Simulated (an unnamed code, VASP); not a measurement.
## Eu: VASP beside the unnamed code

File INCAR:

```
SYSTEM = Eu
  PREC = Accurate
  ENCUT = 520
  EDIFF = 1E-8
  ISMEAR = -1
  SIGMA = 0.03
  LREAL = .FALSE.
  LASPH = .TRUE.
  NELM = 150
  ALGO = Normal
  ISIF = 2
  LWAVE = .FALSE.
  LCHARG = .FALSE.
  ISPIN = 2
  MAGMOM = 7
  LORBIT = 11
  LMAXMIX = 6
  GGA = PE
  LEFG = .TRUE.
  NBANDS = 18
```

File KPOINTS:

```
Automatic mesh
0
G
  12 12 12
  0 0 0
```

The input POSCAR:

```
Eu
1.0
    0.0000000000      2.7418205909      2.7418205909
    2.7418205909      0.0000000000      2.7418205909
    2.7418205909      2.7418205909      0.0000000000
Eu
1
Direct
    0.0000000000      0.0000000000      0.0000000000
```

Input for the unnamed code:

```yaml
crystal:
  lattice:
    - [0.0, 2.7418205909, 2.7418205909]
    - [2.7418205909, 0.0, 2.7418205909]
    - [2.7418205909, 2.7418205909, 0.0]
  atoms:
    - { symbol: Eu, position: [0.0, 0.0, 0.0], spin: 7.0 }
magnetization:
  spin_polarized: true
kpoints:
  mp_grid: { grid: [12, 12, 12] }
  band_path:
    path:
      - [0.0, 0.0, 0.0]
      - [0.5, 0.0, 0.5]
      - [0.625, 0.25, 0.625]
      - [0.375, 0.375, 0.75]
      - [0.0, 0.0, 0.0]
      - [0.5, 0.5, 0.5]
      - [0.5, 0.25, 0.75]
      - [0.5, 0.0, 0.5]
    npoints: 8
scf:
  occupations: { method: fermi_dirac, width: 0.03 }
hamiltonian:
  xc: pbe
  pseudopotentials: { kind: all_electron, datasets: crystal }
output:
  forces: true
  stress: true
  eigenvalues: true
  efg: { contact_densities: true }
```

Alike in both runs: task electric field gradients; functional PBE; k mesh 12 × 12 × 12; occupations fermi-dirac, width 0.03 eV; collinear spin.

|  | VASP | unnamed code |
| --- | --- | --- |
| version | VASP 6.6.1 | unnamed code |
| potentials or method | VASP PAW PBE potentials, release 64 (Eu), cutoff 520 eV | all-electron PAW with datasets made for the crystal, scalar-relativistic |

VASP gave:

* pressure (GPa): -0.2
* net moment per atom (μB): 7.55
* size of the moment on the site where the two differ most (μB): 6.74

Q: What did the unnamed code give for the same quantities?

A: Pressure (GPa): 0.1; net moment per atom (μB): 7.55; size of the moment on the site where the two differ most (μB): 7.20.

Site moments also hang on the region over which each program counts them. The unnamed code ran all-electron here, and VASP with PAW potentials.

Neither program's run includes spin-orbit coupling.

Cost of the runs:

- unnamed code: 23 s of wall time on 1 thread (processor not recorded), started by `dft run input.yaml --threads 1 --pin off --max-ram 3072MiB --backend cpu --events-out ev --progress --plain --runs-dir out`.

Each run was timed once on a shared host, so it is rough. A time includes anything else that the run computed. The unnamed code was a development build. These times show the scale of the cost.
